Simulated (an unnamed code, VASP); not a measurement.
Si4O7: VASP beside the unnamed code

File INCAR:

```
PREC = Accurate
ENCUT = 520
EDIFF = 1E-7
ISMEAR = 0
SIGMA = 0.05
LREAL = F
LASPH = T
NELM = 80
ALGO = Normal
ISIF = 2
LWAVE = F
LCHARG = T
LELF = T
LVHAR = T
NBANDS = 40
```

Contents of KPOINTS:

```
regular mesh
0
Gamma
  6 6 6
```

File POSCAR:

```
Si4O7
1.0
    0.0000000000      4.1548619959     -2.6614337333
    0.0000000000     -4.1548619959     -2.6614337333
   -4.1548619959      0.0000000000      2.6614337333
Si O
4 7
Direct
    0.2500000000      0.7500000000      0.5000000000
    0.7500000000      0.2500000000      0.5000000000
    0.0000000000      0.0000000000      1.0000000000
    0.5000000000      0.5000000000      1.0000000000
    1.0000000000      0.3055647994      0.3055647994
    0.5555647994      0.7500000000      0.8055647994
    0.0555647994      0.2500000000      0.8055647994
    0.0000000000      0.6944352006      0.6944352006
    0.5170187790      0.0777740802      0.5947928592
    0.9444352006      0.7500000000      0.1944352006
    0.4444352006      0.2500000000      0.1944352006
```

Input for the unnamed code:

```yaml
crystal:
  lattice:
    - [0.0, 4.1548619959, -2.6614337333]
    - [0.0, -4.1548619959, -2.6614337333]
    - [-4.1548619959, 0.0, 2.6614337333]
  atoms:
    - { symbol: Si, position: [0.25, 0.75, 0.5] }
    - { symbol: Si, position: [0.75, 0.25, 0.5] }
    - { symbol: Si, position: [0.0, 0.0, 1.0] }
    - { symbol: Si, position: [0.5, 0.5, 1.0] }
    - { symbol: O, position: [1.0, 0.3055647994, 0.3055647994] }
    - { symbol: O, position: [0.5555647994, 0.75, 0.8055647994] }
    - { symbol: O, position: [0.0555647994, 0.25, 0.8055647994] }
    - { symbol: O, position: [0.0, 0.6944352006, 0.6944352006] }
    - { symbol: O, position: [0.517018779, 0.0777740802, 0.5947928592] }
    - { symbol: O, position: [0.9444352006, 0.75, 0.1944352006] }
    - { symbol: O, position: [0.4444352006, 0.25, 0.1944352006] }
basis:
  ecutwfc: 420
kpoints:
  mp_grid: { grid: [6, 6, 6] }
hamiltonian:
  xc: lda
  pseudopotentials: { kind: paw, paw: { folder: soft_1 } }
scf:
  occupations: { method: gaussian, width: 0.05 }
output:
  forces: true
  stress: true
  eigenvalues: true
  write_density: true
  write_potential: true
  elf: true
  volumetric_format: npy
```

Change from the starting cell: O vacancy, atom 9 moved a little way towards it, host rigid.

Alike in both runs: task single point; functional LDA; k mesh 6 × 6 × 6; occupations gaussian, width 0.05 eV; no spin polarisation.

|  | VASP | unnamed code |
| --- | --- | --- |
| version | VASP 6.6.1 | unnamed code |
| potentials or method | VASP PAW LDA potentials, release 64 (Si, O), cutoff 520 eV | scalar-relativistic, plane waves, PAW |
| valence electrons in the cell | 58 | 58 |

VASP gave:

```
gap on the k mesh at the Fermi level (eV)                     : 0.68
least direct gap on the mesh (eV)                             : 1.26
pressure (GPa)                                                : 26.3
traceless stress, the component that is largest in VASP (GPa) : 34.47
rms of the force components (eV/Å)                            : 3.951
```

Q: What did the unnamed code give for the same quantities?

A: gap on the k mesh at the Fermi level (eV): 0.67; least direct gap on the mesh (eV): 1.25; pressure (GPa): 25.7; traceless stress, the component that is largest in VASP (GPa): 34.12; rms of the force components (eV/Å): 3.995.

LDA's correlation is that of Perdew and Zunger in VASP and of Perdew and Wang (1992) in the unnamed code. Atom by atom the forces differ by 0.050 eV/Å (rms over components).

Cost of the runs:

|  | VASP | unnamed code |
| --- | --- | --- |
| wall time | not given | 11 s |
| run on | 1 core | 4 threads |
| processor | AMD EPYC 7R43 (Zen 3) | Arm Neoverse V1 |
| launch command | `mpirun -np 1 vasp_std > vasp.out` | `dft run input.yaml --threads 4 --pin off --max-ram 8192MiB --backend cpu --events-out ev --progress --plain --runs-dir out` |

Each time is that of a single run on a shared host, so it is rough. A time includes anything else that the run computed. The unnamed code was a development build. These times show the scale of the cost.
